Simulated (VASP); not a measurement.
# CuI (P1) in VASP: notebook

Runs on CuI. Level: PBE. Tasks: relaxation of cell and atoms, single point.

Everything below comes from runs of VASP 6.6.1. Logs are shortened: lines on timing, memory, paths and dates and some standing lists are left out, and cuts for length are marked.

### 1 The cell of the first run

The typed cell holds 2 atoms: a = 4.091 Å, b = 4.494 Å, c = 4.194 Å, α = 58.83°, β = 67.17°, γ = 58.59°.

### 2 Relaxation of cell and atoms, PBE (cell sheared at random, sigma 0.1, atoms nudged by 0.01 Å)

File INCAR:

```
SYSTEM = CuI
  ALGO = Normal
  EDIFF = 1E-6
  EDIFFG = -0.01
  ENCUT = 600
  GGA = PE
  IBRION = 2
  ISIF = 3
  ISMEAR = 0
  LASPH = .True.
  LCHARG = .False.
  LREAL = .False.
  LWAVE = .False.
  NELM = 100
  NSW = 100
  PREC = Accurate
  SIGMA = 0.05
```

File KPOINTS:

```
k-points
0
Gamma
  8 8 8
  0 0 0
```

File POSCAR:

```
CuI
1.0
   -0.0397112423      2.6336955265      3.1295937456
    3.1909650255     -0.0733086543      3.1631911575
    3.2149611959      2.6912891088     -0.0973048247
Cu I
1 1
Direct
    0.7484923497      0.7505853825      0.7511315825
    0.0015076503     -0.0005853825     -0.0011315825
```

Potentials or basis: VASP PAW PBE potentials, release 64 (Cu, I).

Command:

```console
> cat potpaw_PBE.64/Cu/POTCAR potpaw_PBE.64/I/POTCAR > POTCAR
> mpirun -np 1 vasp_std > vasp.out
```

OUTCAR:

```text
SYSTEM = CuI
   EDIFF = 1E-6
   EDIFFG = -0.01
   ENCUT = 600
   GGA = PE
   IBRION = 2
   ISIF = 3
   ISMEAR = 0
   LASPH = .True.
   LREAL = .False.
   NELM = 100
   NSW = 100
   PREC = Accurate

 ion  position               nearest neighbor table
   1  0.748  0.751  0.751-   2 2.58   2 2.62   2 2.67   2 2.70
   2  0.002  0.999  0.999-   1 2.58   1 2.62   1 2.67   1 2.70

  LATTYP: Found a triclinic cell.
 ALAT       =     4.2150052869
 B/A-ratio  =     1.0661215219
 C/A-ratio  =     1.0874403306
 COS(alpha) =     0.0084490467
 COS(beta)  =     0.5305693513
 COS(gamma) =     0.5603556059

  Lattice vectors:

 A1 = (  -3.2306762678,   2.7070041808,  -0.0335974119)
 A2 = (  -3.1909650255,   0.0733086543,  -3.1631911575)
 A3 = (  -3.2546724382,  -0.0575935823,   3.2268985703)

Analysis of symmetry for initial positions (statically):
=====================================================================
 Subroutine PRICEL returns:
 Original cell was already a primitive cell.

 Routine SETGRP: Setting up the symmetry group for a
 triclinic supercell.

 Subroutine GETGRP returns: Found  1 space group operations
 (whereof  1 operations were pure point group operations)
 out of a pool of  2 trial point group operations.

The static configuration has the point symmetry C_1 .

Analysis of symmetry for dynamics (positions and initial velocities):
=====================================================================
 Subroutine PRICEL returns:
 Original cell was already a primitive cell.

 Routine SETGRP: Setting up the symmetry group for a
 triclinic supercell.

 Subroutine GETGRP returns: Found  1 space group operations
 (whereof  1 operations were pure point group operations)
 out of a pool of  2 trial point group operations.

The dynamic configuration has the point symmetry C_1 .

 Subroutine INISYM returns: Found  1 space group operations
 (whereof  1 operations are pure point group operations),
 and found     1 'primitive' translations

----------------------------------------------------------------------------------------

                                     Primitive cell

  volume of cell :      55.5529

  direct lattice vectors                    reciprocal lattice vectors
    -0.039711242  2.633695526  3.129593746    -0.153113900  0.188649448  0.158830343
     3.190965026 -0.073308654  3.163191158     0.156227762 -0.181046346  0.154341103
     3.214961196  2.691289109 -0.097304825     0.154092787  0.182025233 -0.151227241

  length of vectors
     4.090511719  4.493707851  4.193862276     0.290274971  0.284615651  0.282395912

  position of ions in fractional coordinates (direct lattice)
     0.748492350  0.750585382  0.751131583
     0.001507650  0.999414618  0.998868417

  ion indices of the primitive-cell ions
   primitive index   ion index
                 1           1
                 2           2

----------------------------------------------------------------------------------------

 KPOINTS: k-points

Automatic generation of k-mesh.
 Grid dimensions read from file:
 generate k-points for:    8    8    8

 Generating k-lattice:

  Cartesian coordinates                     Fractional coordinates (reciprocal lattice)
    -0.019139238  0.023581181  0.019853793     0.125000000  0.000000000  0.000000000
     0.019528470 -0.022630793  0.019292638     0.000000000  0.125000000 -0.000000000
     0.019261598  0.022753154 -0.018903405    -0.000000000  0.000000000  0.125000000

  Length of vectors
     0.036284371  0.035576956  0.035299489

  Shift w.r.t. Gamma in fractional coordinates (k-lattice)
     0.000000000  0.000000000  0.000000000

 Subroutine IBZKPT returns following result:
 ===========================================

 Found    260 irreducible k-points:

 Following reciprocal coordinates:
            Coordinates               Weight
  0.000000  0.000000  0.000000      1.000000
  0.125000 -0.000000  0.000000      2.000000
  0.250000 -0.000000  0.000000      2.000000
  0.375000 -0.000000  0.000000      2.000000
  0.500000 -0.000000  0.000000      1.000000
  0.000000  0.125000 -0.000000      2.000000
[... 16 lines left out ...]
  0.125000  0.375000 -0.000000      2.000000
  0.250000  0.375000 -0.000000      2.000000
 [... further k-points ...]
   k-points           NKPTS =    260   k-points in BZ     NKDIM =    260   number of bands    NBANDS=     13
   number of dos      NEDOS =    301   number of ions     NIONS =      2
   total plane-waves  NPLWV =  46656
   dimension x,y,z NGX =    36 NGY =   36 NGZ =   36
   dimension x,y,z NGXF=    72 NGYF=   72 NGZF=   72
   ions per type =               1   1
   NGX,Y,Z   is equivalent  to a cutoff of  14.63, 13.32, 14.27 a.u.
   NGXF,Y,Z  is equivalent  to a cutoff of  29.26, 26.64, 28.54 a.u.
 SYSTEM =  CuI
   PREC   = accura    normal or accurate (medium, high low for compatibility)
   ISTART =      0    job   : 0-new  1-cont  2-samecut
   ICHARG =      2    charge: 1-file 2-atom 10-const
   ISPIN  =      1    spin polarized calculation?
   LNONCOLLINEAR =      F non collinear calculations
   LSORBIT =      F    spin-orbit coupling
   LASPH  =      T    aspherical Exc in radial PAW
   ENCUT  =  600.0 eV  44.10 Ry    6.64 a.u.   8.17  8.98  8.38*2*pi/ulx,y,z
   NELM   =    100;   NELMIN=  2; NELMDL= -5     # of ELM steps
   EDIFF  = 0.1E-05   stopping-criterion for ELM
   LREAL  =      F    real-space projection
   EDIFFG = -.1E-01   stopping-criterion for IOM
   NSW    =    100    number of steps for IOM
   IBRION =      2    ionic relax: 0-MD 1-quasi-New 2-CG
   NFREE  =      1    steps in history (QN), initial steepest desc. (CG)
   ISIF   =      3    stress and relaxation
   ISYM   =      2    0-nonsym 1-usesym 2-fastsym
   POTIM  = 0.5000    time-step for ionic-motion
   TEBEG  =    0.0;   TEEND  =   0.0 temperature during run
   PSTRESS=    0.0 pullay stress
   NELECT =      18.0000    total number of electrons
   NUPDOWN=      -1.0000    fix difference up-down
   EMIN   =  10.00;   EMAX   =-10.00  energy-range for DOS
   EFERMI =   0.00;   METHOD = LEGACY
   ISMEAR =     0;   SIGMA  =   0.05  broadening in eV -4-tet -1-fermi 0-gaus
   EFERMI_NEDOS =   21; number of points for ismear=-14 and -15
   IALGO  =     38    algorithm
   IMIX   =      4    mixing-type and parameters
     AMIX     =   0.40;   BMIX     =  1.00
     AMIX_MAG =   1.60;   BMIX_MAG =  1.00
  volume/ion in A,a.u.               =      27.78       187.44
  Fermi-wavevector in a.u.,A,eV,Ry     =   1.124424  2.124853 17.202233  1.264328
  Thomas-Fermi vector in A             =   2.261095
   LORBIT       =      0    0 simple, 1 ext, 2 COOP (PROOUT), +10 PAW based schemes
   GGA     = PE    functional components
   LHFCALC =     F    Hartree Fock is set to
   AEXX    =    0.0000 exact exchange contribution
   IVDW    =     0    specifies the selected vdW correction
   LEPSILON=     F    determine dielectric tensor
   LRPA    =     F    only Hartree local field effects (RPA)
 conjugate gradient relaxation of ions
 non-spin polarized calculation
 Gauss-broadening in eV      SIGMA  =   0.05
  energy-cutoff  :      600.00
  volume of cell :       55.55
 maximum number of plane-waves:      1873
 NGX is ok and might be reduce to    36
   NGX = 17   NGY = 17   NGZ = 17

--------------------------------------- Ionic step        1  -------------------------------------------

 number of electron      18.0000005 magnetization

 Free energy of the ion-electron system (eV)
  ---------------------------------------------------
  ext. energy  EPLUGINS =         0.00000000
  ---------------------------------------------------
  free energy    TOTEN  =        -5.49539238 eV

  energy without entropy =       -5.49539238  energy(sigma->0) =       -5.49539238

------------------------ aborting loop because EDIFF is reached ----------------------------------------

  FORCE on cell =-STRESS in cart. coord.  units (eV):
  Direction    XX          YY          ZZ          XY          YZ          ZX
  --------------------------------------------------------------------------------------
  -------------------------------------------------------------------------------------
  Total       -0.2028110      0.6297085     -0.0947305      0.0700419      0.5647752      0.1813817
  in kB       -5.8491798     18.1611353     -2.7320794      2.0200479     16.2884260      5.2311479
  external PRESSURE =       3.1932920 kB  Pullay stress =       0.0000000 kB
[... 89 lines left out ...]
  FREE ENERGIE OF THE ION-ELECTRON SYSTEM (eV)
  ---------------------------------------------------
  free  energy   TOTEN  =        -5.5266037338 eV

  energy  without entropy=       -5.5266037338  energy(sigma->0) =       -5.52660373

[... ionic steps 4 to 16 ...]

--------------------------------------- Ionic step       17  -------------------------------------------

 number of electron      18.0000008 magnetization

------------------------ aborting loop because EDIFF is reached ----------------------------------------
[... 67 lines left out ...]
--------------------------------------- Ionic step       19  -------------------------------------------

 number of electron      18.0000009 magnetization

 Free energy of the ion-electron system (eV)
  ---------------------------------------------------
  ext. energy  EPLUGINS =         0.00000000
  ---------------------------------------------------
  free energy    TOTEN  =        -5.56252544 eV

  energy without entropy =       -5.56252544  energy(sigma->0) =       -5.56252544

 E-fermi :   4.5453     XC(G=0):  -8.8912

 val. band max:        4.3266406042   @ k =   0.0000   0.0000   0.0000
 cond. band min:       5.4420535693   @ k =   0.0000   0.0000   0.0000
 fundamental gap:      1.1154129650
 Fermi energy:         4.5453115400

 k-point     1 :       0.0000    0.0000    0.0000
  band No.  band energies     occupation
      1      -9.6345      2.00000
      2       0.7271      2.00000
      3       0.7275      2.00000
      4       0.7347      2.00000
      5       2.5123      2.00000
      6       2.5150      2.00000
      7       4.3203      2.00000
      8       4.3258      2.00000
      9       4.3266      2.00000
     10       5.4421      0.00000
     11       9.1976      0.00000
     12       9.2067      0.00000
     13       9.2154      0.00000
[... 354 lines left out ...]
  band No.  band energies     occupation
      1      -9.1420      2.00000
      2      -0.6939      2.00000
      3       0.5534      2.00000
      4       0.6740      2.00000
      5       2.4181      2.00000
      6       2.5688      2.00000
      7       2.8735      2.00000
      8       3.2555      2.00000
      9       3.2663      2.00000
     10       7.5209      0.00000
     11       8.0515      0.00000
     12      10.6733      0.00000
     13      11.5402      0.00000

 [... further k-points ...]

------------------------ aborting loop because EDIFF is reached ----------------------------------------

  FORCE on cell =-STRESS in cart. coord.  units (eV):
  Direction    XX          YY          ZZ          XY          YZ          ZX
  --------------------------------------------------------------------------------------
  -------------------------------------------------------------------------------------
  Total        0.0055045     -0.0031647     -0.0147099      0.0045119      0.0133593     -0.0002148
  in kB        0.1567247     -0.0901072     -0.4188245      0.1284647      0.3803697     -0.0061155
  external PRESSURE =      -0.1174024 kB  Pullay stress =       0.0000000 kB
[... 17 lines left out ...]
  FREE ENERGIE OF THE ION-ELECTRON SYSTEM (eV)
  ---------------------------------------------------
  free  energy   TOTEN  =        -5.5625254372 eV

  energy  without entropy=       -5.5625254372  energy(sigma->0) =       -5.56252544

 reached required accuracy - stopping structural energy minimisation
```

Wall time 56 min (1 thread of AMD EPYC 7R43 (Zen 3), shared host); peak memory 0.37 GiB.

Results:

| Quantity | Value |
| --- | --- |
| Free energy | -5.5625 eV |
| Relaxed volume | 28.14 Å³/atom |
| Relaxed cell | a = 4.302 Å, b = 4.303 Å, c = 4.294 Å, α = 60.12°, β = 60.07°, γ = 59.95° |
| Space group after relaxing (to 0.05 Å) | F-43m (No. 216) |
| Energy gained by relaxing | 33.6 meV/atom |
| Ionic steps | 19 |
| Pressure after relaxing | 0.0 GPa |
| Largest force after relaxing | 0.004 eV/Å |
| Band gap on the k mesh | 1.12 eV, direct |

Forces on the atoms (eV/Å):
```
Cu  -0.003  0.000  0.003
I    0.003  0.000 -0.003
```

Step by step:
| step | energy change (eV) | largest force (eV/Å) | pressure (GPa) | volume (Å³) |
| --- | --- | --- | --- | --- |
| 1 | 0.0000 | 0.1848 | 0.32 | 55.55 |
| 2 | -0.0232 | 0.0434 | -0.08 | 55.98 |
| 3 | -0.0312 | 0.1282 | -0.29 | 56.53 |
| 4 | -0.0317 | 0.0998 | -0.32 | 56.43 |
| 5 | -0.0442 | 0.0978 | 0.03 | 56.06 |
| 6 | -0.0572 | 0.1261 | 1.15 | 54.77 |
| 7 | -0.0643 | 0.0673 | 0.55 | 55.49 |
| 8 | -0.0654 | 0.0338 | 0.13 | 56.03 |
| 9 | -0.0654 | 0.0392 | 0.13 | 55.92 |
| 10 | -0.0654 | 0.0425 | 0.28 | 55.87 |
| 11 | -0.0654 | 0.0406 | 0.20 | 55.90 |
| 12 | -0.0663 | 0.0256 | 0.20 | 55.98 |
| 13 | -0.0668 | 0.0271 | 0.03 | 56.22 |
| 14 | -0.0670 | 0.0163 | 0.01 | 56.15 |
| 15 | -0.0670 | 0.0152 | 0.09 | 56.13 |
| 16 | -0.0670 | 0.0159 | 0.04 | 56.14 |
| 17 | -0.0671 | 0.0078 | 0.05 | 56.20 |
| 18 | -0.0671 | 0.0062 | 0.02 | 56.29 |
| 19 | -0.0671 | 0.0043 | -0.01 | 56.27 |

Final structure:
```
CELL_PARAMETERS angstrom
-0.00185 3.04489 3.03900
3.03706 0.00408 3.04826
3.03551 3.03773 -0.00870
ATOMIC_POSITIONS crystal
Cu 0.74980 0.74978 0.75024
I 0.00020 0.00022 0.99976
```

Levels at points of the mesh, in eV from the valence-band top:
```csv
k point,band 5,band 6,band 7,band 8,band 9,band 10,band 11,band 12,band 13
"(0.00, 0.00, 0.00)",-1.81,-1.81,-0.01,0.00,0.00,1.12,4.87,4.88,4.89
"(0.50, 0.00, 0.00)",-1.79,-1.79,-1.74,-0.70,-0.69,2.15,5.40,5.43,7.39
"(0.00, 0.50, 0.00)",-1.79,-1.79,-1.74,-0.70,-0.69,2.15,5.41,5.42,7.38
"(0.50, 0.50, 0.00)",-1.84,-1.76,-1.73,-1.47,-1.46,2.74,2.92,9.10,9.70
"(0.00, 0.00, 0.50)",-1.79,-1.78,-1.74,-0.69,-0.69,2.15,5.40,5.42,7.38
"(0.50, 0.00, 0.50)",-1.83,-1.76,-1.73,-1.47,-1.46,2.73,2.90,9.13,9.69
"(0.00, 0.50, 0.50)",-1.83,-1.76,-1.73,-1.47,-1.46,2.73,2.90,9.13,9.70
"(0.50, 0.50, 0.50)",-1.79,-1.78,-1.74,-0.70,-0.69,2.14,5.39,5.42,7.38
```

Caveat: the cell differs from its parent crystal (cell sheared at random, sigma 0.1, atoms nudged by 0.01 Å); spin-orbit coupling is left out, which moves the levels of the heavy elements.

(Continued in part 2 of 2.)
